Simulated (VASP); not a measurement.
Wanted: the native input for a VASP 6.6.1 run.

| Item | Value |
| --- | --- |
| Task | relaxation of cell and atoms |
| Functional | PBE |
| Potentials or basis | VASP PAW PBE potentials, release 64 (As, Se) |
| Cutoff | 500 eV |
| k mesh | 6 × 6 × 4 |
| Occupations | gaussian, width 0.2 eV |
| Spin | no spin polarisation |
| Dipole correction | no |
| Further INCAR settings | ALGO = Normal; EDIFF = 1e-07; IBRION = 2; EDIFFG = -0.08; NSW = 36; ISIF = 3 |

The structure of As2Se lies in POSCAR:

```
As2Se
1.0
    3.8906423200      0.0000000000      0.0000000000
   -1.9453211600      3.3693950900      0.0000000000
    0.0000000000      0.0000000000      5.9593857500
As Se
2 1
Direct
    0.3333333300      0.6666666700      0.2649999900
    0.6666666700      0.3333333300      0.7350000100
    0.0000000000      0.0000000000      0.0000000000
```

The cell was generated, and may not be a known phase.

These files were run (other wordings do the same):

INCAR

```
SYSTEM = As2Se
PREC = Accurate ; ENCUT = 500
EDIFF = 1E-7 ; ISMEAR = 0
SIGMA = 0.2 ; LREAL = .FALSE.
LASPH = .TRUE. ; NELM = 120
ALGO = Normal ; ISIF = 3
LWAVE = .FALSE. ; LCHARG = .FALSE.
GGA = PE ; IBRION = 2
NSW = 36 ; EDIFFG = -0.08
GGA_COMPAT = .FALSE. ; NELMIN = 4
```

KPOINTS

```
regular mesh
0
G
  6 6 4
  0 0 0
```

Potentials or basis: VASP PAW PBE potentials, release 64 (As, Se).

Command:

```bash
$ cat potpaw_PBE.64/As/POTCAR potpaw_PBE.64/Se/POTCAR > POTCAR
$ mpirun -np 1 vasp_std > vasp.out
```

Results of the run:

```yaml
Relaxed_volume: 21.26 Å³/atom
Relaxed_cell: a = 3.938 Å, b = 3.938 Å, c = 4.749 Å, α = 90.00°, β = 90.00°, γ = 120.00°
Space_group_after_relaxing_to_0.1_Å: P-3m1 (No. 164)
Energy_gained_by_relaxing: 486.8 meV/atom
Ionic_steps: 20
Pressure_after_relaxing: 0.1 GPa
Largest_force_after_relaxing: 0.015 eV/Å
Band_gap_on_the_k_mesh: zero (bands 8 and 9 overlap by 4.25 eV)
```

Caveat: the volume moved by over 15 % at a fixed basis, so the end points are rough.

Run time: 7.8 min on 1 thread of Intel(R) Xeon(R) Processor (Emerald Rapids), with other jobs on the host, peak memory 0.21 GiB.
